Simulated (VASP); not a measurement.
CdSnO2, 8 atoms in the cell. The typed cell holds 8 atoms: a = 3.468 Å, b = 5.743 Å, c = 7.085 Å, α = 85.25°, β = 89.17°, γ = 88.34°. 

| Item | Value |
| --- | --- |
| Program | VASP 6.6.1 |
| Task | single point |
| Functional | PBE |
| Potentials or basis | VASP PAW PBE potentials, release 64 (Cd, Sn_d, O) |
| Cutoff | 520 eV |
| k mesh | 6 × 4 × 4 |
| Occupations | gaussian, width 0.1 eV |
| Spin | no spin polarisation |
| Dipole correction | no |
| Further INCAR settings | ALGO = Normal; EDIFF = 1e-06; NBANDS = 48 |

Potentials or basis: VASP PAW PBE potentials, release 64 (Cd, Sn_d, O).

Launch:

```bash
$ cat potpaw_PBE.64/Cd/POTCAR potpaw_PBE.64/Sn_d/POTCAR potpaw_PBE.64/O/POTCAR > POTCAR
$ mpirun -np 1 vasp_std > vasp.out
```

Hardware: 1 thread of Oxide Virtual Turin-like Processor, on a shared host.

Task: How long does it take, and how much memory?

Result: It took 9.6 min on 1 thread of Oxide Virtual Turin-like Processor, on a shared host, peak memory 0.41 GiB. Counts: scf iterations 16, k points 52.
